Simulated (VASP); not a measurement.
Input of a VASP 6.6.1 run:

Contents of INCAR:

```
SYSTEM = BN
PREC = Accurate ; ENCUT = 600
EDIFF = 1E-8 ; ISMEAR = 0
SIGMA = 0.01 ; LREAL = .False.
LASPH = .True. ; NELM = 120
ALGO = Normal ; ISIF = 2
LWAVE = .False. ; LCHARG = .False.
GGA = PE ; NBANDS = 11
IBRION = 8 ; NSW = 1
LEPSILON = .True. ; GGA_COMPAT = .False.
```

KPOINTS

```
Automatic mesh
0
Gamma
  12 12 12
  0 0 0
```

File POSCAR:

```
BN
1.0
    0.0000000000      1.8075000000      1.8075000000
    1.8075000000      0.0000000000      1.8075000000
    1.8075000000      1.8075000000      0.0000000000
B N
1 1
Direct
    0.0000000000      0.0000000000      0.0000000000
    0.2500000000      0.2500000000      0.2500000000
```

Potentials or basis: VASP PAW PBE potentials, release 64 (B, N).

Launch:

```sh
$ cat potpaw_PBE.64/B/POTCAR potpaw_PBE.64/N/POTCAR > POTCAR
$ mpirun -np 1 vasp_std > vasp.out
```

Task: Estimate the electronic dielectric tensor (diagonal).

Result: 4.61.

Task: What does it give for the Born charges (mean of the diagonal)?

Result: B +1.91; N -1.91 e.

Task: Predict the highest phonon frequency at Γ, LO-TO splitting left out.

Result: 1040 cm⁻¹.

Electronic dielectric tensor:
```
4.61 0.00 0.00
0.00 4.61 0.00
0.00 0.00 4.61
```

Caveat: the cell stands under pressure or tension, which shifts response properties.

The PBE phonon run behind this took 3.5 min on one MPI rank of Intel Xeon 8481C. The host was shared, so the time is rough.
